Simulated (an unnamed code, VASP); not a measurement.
## Two plane-wave programs on GaN

POSCAR

```
GaN
1.0
    0.0000000000      2.2535006075      2.2535006075
    2.2535006075      0.0000000000      2.2535006075
    2.2535006075      2.2535006075      0.0000000000
Ga N
1 1
Direct
    0.0000000000      0.0000000000      0.0000000000
    0.2500000000      0.2500000000      0.2500000000
```

File INCAR.step1:

```
SYSTEM = GaN
PREC     = Accurate       ! precision mode
ENCUT    = 520            ! plane-wave cutoff, eV
EDIFF    = 1E-5           ! SCF threshold, eV
ISMEAR   = -1             ! smearing method
SIGMA    = 0.05           ! smearing width, eV
LREAL    = .FALSE.        ! projectors in reciprocal space
LASPH    = .TRUE.         ! aspherical terms in the spheres
NELM     = 80             ! most SCF steps
ALGO     = Normal         ! electronic algorithm
ISIF     = 2              ! what is computed and relaxed
LWAVE    = .TRUE.         ! write WAVECAR
LCHARG   = .FALSE.        ! write CHGCAR
NBANDS   = 16             ! bands
GGA      = PE             ! functional
```

Contents of INCAR.step2:

```
SYSTEM = GaN
PREC     = Accurate       ! precision mode
ENCUT    = 520            ! plane-wave cutoff, eV
EDIFF    = 1E-6           ! SCF threshold, eV
ISMEAR   = -1             ! smearing method
SIGMA    = 0.05           ! smearing width, eV
LREAL    = .FALSE.        ! projectors in reciprocal space
LASPH    = .TRUE.         ! aspherical terms in the spheres
NELM     = 80             ! most SCF steps
ALGO     = Normal         ! electronic algorithm
ISIF     = 2              ! what is computed and relaxed
LWAVE    = .FALSE.        ! write WAVECAR
LCHARG   = .FALSE.        ! write CHGCAR
METAGGA  = R2SCAN         ! meta-GGA
LHFCALC  = .TRUE.         ! exact exchange
AEXX     = 0.1            ! exact-exchange fraction
LMIXTAU  = .TRUE.       
PRECFOCK = Normal       
NBANDS   = 16             ! bands
ISTART   = 1
```

Contents of KPOINTS:

```
regular mesh
0
G
  6 6 6
  0 0 0
```

File input.yaml:

```yaml
crystal:
  lattice:
    - [0.0, 2.2535006075, 2.2535006075]
    - [2.2535006075, 0.0, 2.2535006075]
    - [2.2535006075, 2.2535006075, 0.0]
  atoms:
    - { symbol: Ga, position: [0.0, 0.0, 0.0] }
    - { symbol: "N", position: [0.25, 0.25, 0.25] }
hamiltonian:
  xc: r2scanh
  pseudopotentials: { kind: paw }
kpoints:
  mp_grid: { grid: [6, 6, 6] }
  band_path:
    path:
      - [[0.0, 0.0, 0.0], [0.5, 0.0, 0.5], [0.5, 0.25, 0.75], [0.375, 0.375, 0.75], [0.0, 0.0, 0.0], [0.5, 0.5, 0.5], [0.625, 0.25, 0.625], [0.5, 0.25, 0.75], [0.5, 0.5, 0.5], [0.375, 0.375, 0.75]]
      - [[0.625, 0.25, 0.625], [0.5, 0.0, 0.5]]
    npoints: 4
scf:
  occupations: { method: fermi_dirac, width: 0.05 }
  n_extra_bands: 6
output:
  forces: true
  stress: true
  eigenvalues: true
  fatbands: false
```

Alike in both runs: functional r2SCANh; k mesh 6 × 6 × 6; occupations fermi-dirac, width 0.05 eV; no spin polarisation.

|  | VASP | unnamed code |
| --- | --- | --- |
| version | VASP 6.6.1 | unnamed code |
| potentials or method | VASP PAW PBE potentials, release 64 (Ga_d, N) | unnamed-code PAW |
| plane-wave cutoff (eV) | 520 | 500 |
| valence electrons in the cell | 18 | 18 |
| task | single point | band structure |

VASP gave:

| Quantity | Value |
| --- | --- |
| gap on the k mesh at the Fermi level (eV) | 2.85 |
| least direct gap on the mesh (eV) | 2.85 |
| pressure (GPa) | -1.7 |

Task: Estimate the unnamed code's values.

Result: gap on the k mesh at the Fermi level (eV): 2.84; least direct gap on the mesh (eV): 2.84; pressure (GPa): -2.7.

VASP's potentials were made for PBE, not for r2SCANh.

Time and hardware:

|  | VASP | unnamed code |
| --- | --- | --- |
| wall time | not given | 148 s |
| run on | 1 core | 2 threads |
| processor | Intel Xeon Platinum 8259CL (Skylake/Cascade Lake) | Arm Neoverse V1 |
| launch command | `mpirun -np 1 vasp_std > vasp.out` | `dft run input.yaml --threads 2 --pin off --max-ram 5632MiB --backend cpu --events-out ev --progress --plain --runs-dir out` |

Each time is that of a single run on a shared host, so it is rough. A run may also have computed things that aren't shown. The unnamed code was a development build. These times show the scale of the cost.
